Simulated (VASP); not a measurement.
A run of VASP 6.6.1 is set up as follows.

File INCAR:

```
PREC = Accurate
ENCUT = 520
EDIFF = 1E-7
ISMEAR = 0
SIGMA = 0.05
LREAL = F
LASPH = T
NELM = 150
ALGO = Normal
ISIF = 2
LWAVE = F
LCHARG = F
ISPIN = 2
MAGMOM = 0 0 0 0 0 0 0 0 0 0 0 0 1
LORBIT = 11
GGA = PE
NBANDS = 60
```

The input KPOINTS:

```
Automatic mesh
0
Gamma
  2 2 2
```

Contents of POSCAR:

```
Rb2NaAl2F8
1.0
   -3.6466250000     -3.6466250000      0.0000000000
    3.6466250000     -3.6466250000      0.0000000000
    0.0000000000      0.0000000000      6.2733210000
Rb Al F Na
2 2 8 1
Direct
    0.4913396939      0.4910391230      0.0053654302
   -0.0004736042     -0.0007707148     -0.1478890080
   -0.0200060169      0.4812393072      0.4935501235
    0.4815539789     -0.0203174157      0.4935665427
   -0.0464913557      0.5023107436      0.7740462877
    0.0128078399      0.4278116727      0.2153272913
    0.2087148962      0.7499241035      0.5032552294
    0.2595545126      0.2592361559      0.5366471580
    0.5026183802     -0.0467888635      0.7740611440
    0.4282074351      0.0125174224      0.2153384360
    0.7502367469      0.2083874241      0.5032531565
    0.6984427533      0.6981367988      0.4607844117
    0.9913214398      0.9909931427      0.2721100970
```

Potentials or basis: VASP PAW PBE potentials, release 64 (Rb_sv, Al, F, Na_pv).

Launch:

```sh
$ cat potpaw_PBE.64/Rb_sv/POTCAR potpaw_PBE.64/Al/POTCAR potpaw_PBE.64/F/POTCAR potpaw_PBE.64/Na_pv/POTCAR > POTCAR
$ mpirun -np 1 vasp_std > vasp.out
```

(1) What does it give for the pressure?

(2) What does it give for the net moment?

Answers

(1) 14.9 GPa.

(2) 0.00 μB per cell.

Caveat: the k points lie up to 0.61 Å⁻¹ apart.

Run time: the PBE single point behind this (13 atoms in its input) took 5.6 min on one MPI rank of Intel Xeon 8259CL. The host was shared with other jobs.
